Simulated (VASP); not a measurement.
A run of VASP 6.6.1:

File INCAR:

```
SYSTEM = SiGe
  PREC = Accurate
  ENCUT = 410
  EDIFF = 1E-6
  ISMEAR = 0
  SIGMA = 0.1
  LREAL = .False.
  LASPH = .True.
  NELM = 120
  ALGO = Normal
  ISIF = 2
  LWAVE = .False.
  LCHARG = .False.
  LDIPOL = .True.
  IDIPOL = 3
  DIPOL = 0.5 0.5 0.500
  NBANDS = 16
  GGA_COMPAT = .False.
  NELMDL = -8
```

KPOINTS

```
regular mesh
0
Gamma
  12 12 1
  0 0 0
```

POSCAR

```
SiGe
1.0
    3.9800000000      0.0000000000      0.0000000000
   -1.9900000000      3.4467811071      0.0000000000
    0.0000000000      0.0000000000     28.0000000000
Si Ge
1 1
Direct
    0.3333333333      0.6666666667      0.5000000000
    0.6666666667      0.3333333333      0.5000000000
```

Potentials or basis: VASP PAW LDA potentials, release 64 (Si, Ge_d).

The run is started by

```console
$ cat potpaw_LDA.64/Si/POTCAR potpaw_LDA.64/Ge_d/POTCAR > POTCAR
$ mpirun -np 1 vasp_std > vasp.out
```

Hardware: 1 thread of Intel(R) Xeon(R) Processor (Emerald Rapids) (shared host).

Task: Estimate the wall time of this run.

Result: It took 2.5 min on 1 thread of Intel(R) Xeon(R) Processor (Emerald Rapids), with other jobs on the host, peak memory 0.34 GiB. Counts: scf iterations 24, k points 19.
